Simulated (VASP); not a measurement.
NaHF2, 4 atoms in the cell. The structure is trigonal, space group R-3m (No. 166). Conventional cell: a = 3.457 Å, b = 3.457 Å, c = 13.917 Å, α = 90.00°, β = 90.00°, γ = 120.00°. Na (site symmetry -3m) has 6 F at 2.26 Å and 6 H at 3.06 Å within 3.1 Å. Within 1.7 Å of H (site symmetry -3m) lie 2 F at 1.25 Å. F (site symmetry 3m) has 1 H at 1.25 Å within 1.7 Å. 

| Quantity | Value |
| --- | --- |
| Program | VASP 6.6.1 |
| Task | relaxation of cell and atoms |
| Functional | LDA |
| Potentials or basis | VASP PAW LDA potentials, release 64 (Na_pv, H, F) |
| Cutoff | 600 eV |
| k mesh | 6 × 6 × 6 |
| Occupations | gaussian, width 0.1 eV |
| Spin | no spin polarisation |
| Dipole correction | no |
| Further INCAR settings | ALGO = Normal; EDIFF = 1e-07; IBRION = 2; EDIFFG = -0.05; NSW = 100; ISIF = 3 |

Potentials or basis: VASP PAW LDA potentials, release 64 (Na_pv, H, F).

Launch:

```console
$ cat potpaw_LDA.64/Na_pv/POTCAR potpaw_LDA.64/H/POTCAR potpaw_LDA.64/F/POTCAR > POTCAR
$ mpirun -np 1 vasp_std > vasp.out
```

Hardware: 1 thread of Intel(R) Xeon(R) Processor (Emerald Rapids), with other jobs on the host.

Task: How long does it take, and how much memory?

Result: It took 6.4 min on 1 thread of Intel(R) Xeon(R) Processor (Emerald Rapids), with other jobs on the host, peak memory 0.21 GiB. Counts: scf iterations 104, k points 32, ion steps 14.
